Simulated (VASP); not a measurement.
# GaAu in VASP: notebook, part 2 of 2

VASP 6.6.1. The steps go on from the part before.

## 4. Single point, PBE+D3(BJ)

This run uses another cell than the first one.

Contents of INCAR:

```
  PREC = Accurate
  ENCUT = 520
  EDIFF = 1E-6
  ISMEAR = 0
  SIGMA = 0.1
  LREAL = False
  LASPH = True
  NELM = 60
  ALGO = Normal
  ISIF = 2
  LWAVE = False
  LCHARG = False
  LDIPOL = True
  IDIPOL = 3
  DIPOL = 0.5 0.5 0.287
  GGA = PE
  IVDW = 12
  NBANDS = 32
```

Contents of KPOINTS:

```
Automatic mesh
0
Gamma
  6 6 1
```

Contents of POSCAR:

```
GaAu
1.0
    4.2843639101      0.0000000000      0.0000000000
   -2.1421819551      3.7103679852      0.0000000000
    0.0000000000      0.0000000000     31.3600000000
Ga Au
2 2
Direct
    0.3333333333      0.6666666667      0.2324356031
    0.6666666667      0.3333333333      0.3415439887
    0.0000000000      0.0000000000      0.2427732028
    0.0000000000      0.0000000000      0.3312063890
```

Potentials or basis: VASP PAW PBE potentials, release 64 (Ga_d, Au).

Started as:

```bash
> cat potpaw_PBE.64/Ga_d/POTCAR potpaw_PBE.64/Au/POTCAR > POTCAR
> mpirun -np 1 vasp_std > vasp.out
```

OUTCAR:

```text
PREC = Accurate
   ENCUT = 520
   EDIFF = 1E-6
   ISMEAR = 0
   LREAL = False
   LASPH = True
   NELM = 60
   ISIF = 2
   GGA = PE
   IVDW = 12
 IVDW          = 12

 ion  position               nearest neighbor table
   1  0.333  0.667  0.232-   3 2.49   3 2.49   3 2.49
   2  0.667  0.333  0.342-   4 2.49   4 2.49   4 2.49
   3  0.000  0.000  0.243-   1 2.49   1 2.49   1 2.49   4 2.77
   4  0.000  0.000  0.331-   2 2.49   2 2.49   2 2.49   3 2.77

  LATTYP: Found a hexagonal cell.
 ALAT       =     4.2843639101
 C/A-ratio  =     7.3196396613

  Lattice vectors:

 A1 = (   4.2843639101,   0.0000000000,   0.0000000000)
 A2 = (  -2.1421819551,   3.7103679852,   0.0000000000)
 A3 = (   0.0000000000,   0.0000000000,  31.3600000000)

Analysis of symmetry for initial positions (statically):
=====================================================================
 Subroutine PRICEL returns:
 Original cell was already a primitive cell.

 Routine SETGRP: Setting up the symmetry group for a
 hexagonal supercell.

 Subroutine GETGRP returns: Found 12 space group operations
 (whereof  6 operations were pure point group operations)
 out of a pool of 24 trial point group operations.

The static configuration has the point symmetry C_3v.
[... 160 lines left out ...]

 k-point     1 :       0.0000    0.0000    0.0000
  band No.  band energies     occupation
      1     -17.5145      2.00000
      2     -17.5125      2.00000
      3     -17.4556      2.00000
      4     -17.4556      2.00000
      5     -17.4527      2.00000
      6     -17.4527      2.00000
[... 234 lines left out ...]
     31       4.0372      0.00000
     32       4.2050      0.00000

------------------------ aborting loop because EDIFF is reached ----------------------------------------

 vacuum level on the upper side and lower side of the slab       (xc-potential included)        -0.007        -0.007

 Edisp (eV)   -0.87709

 E8    (eV) :    -0.4265

  FORCE on cell =-STRESS in cart. coord.  units (eV):
  Direction    XX          YY          ZZ          XY          YZ          ZX
  --------------------------------------------------------------------------------------
  -------------------------------------------------------------------------------------
  Total       0.05334     0.05334    -0.10883    -0.00000    -0.00000    -0.00000
  in kB       0.17144     0.17144    -0.34977    -0.00000    -0.00000    -0.00000
  external pressure =       -0.00 kB  Pullay stress =        0.00 kB

 VOLUME and BASIS-vectors are now :
 -----------------------------------------------------------------------------
  energy-cutoff  :      520.00
  volume of cell :      498.52
      direct lattice vectors                 reciprocal lattice vectors
     4.284363910  0.000000000  0.000000000     0.233406877  0.134757523  0.000000000
    -2.142181955  3.710367985  0.000000000     0.000000000  0.269515046  0.000000000
     0.000000000  0.000000000 31.360000000     0.000000000  0.000000000  0.031887755

 POSITION                                       TOTAL-FORCE (eV/Angst)
 -----------------------------------------------------------------------------------
     -0.00000      2.47358      7.28918        -0.000000     -0.000000     -0.000943
      2.14218      1.23679     10.71082         0.000000      0.000000      0.000943
      0.00000      0.00000      7.61337         0.000000     -0.000000      0.029317
      0.00000      0.00000     10.38663        -0.000000      0.000000     -0.029317
 -----------------------------------------------------------------------------------
    total drift:                                0.000000     -0.000000      0.000080

  FREE ENERGIE OF THE ION-ELECTRON SYSTEM (eV)
  ---------------------------------------------------
  free  energy   TOTEN  =       -12.3787393028 eV

  energy  without entropy=      -12.3509180788  energy(sigma->0) =      -12.36482869

 vacuum level on the upper side and lower side of the slab         1.675         1.675
```

OSZICAR:

```text
N       E                     dE             d eps       ncg     rms          rms(c)
DAV:   1     0.318258997607E+03    0.31826E+03   -0.19262E+04   504   0.125E+03
DAV:   2     0.177243733264E+02   -0.30053E+03   -0.28615E+03   608   0.267E+02
DAV:   3    -0.113188171854E+02   -0.29043E+02   -0.28054E+02   536   0.899E+01
[... 13 lines left out ...]
DAV:  17    -0.115016179683E+02   -0.33994E-04   -0.16139E-06   360   0.467E-03    0.730E-04
DAV:  18    -0.115016378113E+02   -0.19843E-04   -0.11234E-06   336   0.259E-03    0.306E-04
DAV:  19    -0.115016451709E+02   -0.73595E-05   -0.23361E-07   360   0.134E-03    0.217E-04
DAV:  20    -0.115016534196E+02   -0.82487E-05   -0.38502E-07   320   0.132E-03    0.136E-04
DAV:  21    -0.115016540060E+02   -0.58640E-06   -0.14096E-08   360   0.787E-04
   1 F= -.12378739E+02 E0= -.12364829E+02  d E =-.278212E-01
```

It took 4.4 min on 1 thread of Oxide Virtual Turin-like, shared host; peak memory 0.55 GiB.

Results:

```yaml
Free_energy: -12.3787 eV
Largest_force: 0.029 eV/Å
Band_gap_on_the_k_mesh: zero (bands 24 and 25 overlap by 2.69 eV)
Dispersion_energy_per_atom: -0.219 eV
```

Forces in eV/Å, atoms in the order of the input:
```
Ga   0.000  0.000 -0.001
Ga   0.000  0.000  0.001
Au   0.000  0.000  0.029
Au   0.000  0.000 -0.029
```

Levels at points of the mesh, in eV from the Fermi level:
```tsv
k point	band 21	band 22	band 23	band 24	band 25	band 26	band 27	band 28
(0.00, 0.00, 0.00)	-3.68	-3.05	-1.38	1.99	3.64	3.64	3.75	4.09
(0.50, 0.00, 0.00)	-3.74	-3.65	-2.63	-2.06	0.84	1.50	2.07	2.20
```

Caveat: spin-orbit coupling is left out, which moves the levels of the heavy elements.
